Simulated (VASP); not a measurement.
Here is a VASP 6.6.1 calculation.

Contents of INCAR:

```
PREC     = Accurate       # precision mode
ENCUT    = 600            # plane-wave cutoff, eV
EDIFF    = 1E-6           # SCF threshold, eV
ISMEAR   = 0              # smearing method
SIGMA    = 0.02           # smearing width, eV
LREAL    = F              # projectors in reciprocal space
LASPH    = T              # aspherical terms in the spheres
NELM     = 120            # most SCF steps
ALGO     = Normal         # electronic algorithm
ISIF     = 2              # what is computed and relaxed
LWAVE    = F              # write WAVECAR
LCHARG   = F              # write CHGCAR
NBANDS   = 11             # bands
GGA_COMPAT= F
```

File KPOINTS:

```
Automatic mesh
0
Gamma
  12 12 12
```

POSCAR

```
C
1.0
    0.0000000000      1.7298205495      1.7298205495
    1.7298205495      0.0000000000      1.7298205495
    1.7298205495      1.7298205495      0.0000000000
C
2
Direct
    0.0000000000      0.0000000000      0.0000000000
    0.2500000000      0.2500000000      0.2500000000
```

Potentials or basis: VASP PAW LDA potentials, release 64 (C).

Run with:

```bash
$ cat potpaw_LDA.64/C/POTCAR > POTCAR
$ mpirun -np 1 vasp_std > vasp.out
```

What does it give for the band gap on the k mesh?

4.36 eV (least direct gap 5.80 eV).

Predict the pressure.

33.4 GPa.

Caveat: the cell stands under pressure. A k mesh can miss the band edges.

Timing: the LDA single point behind this (2 atoms in its input) needed 7.7 s of wall time on one MPI rank of Intel Xeon 8481C. The host was shared with other jobs.
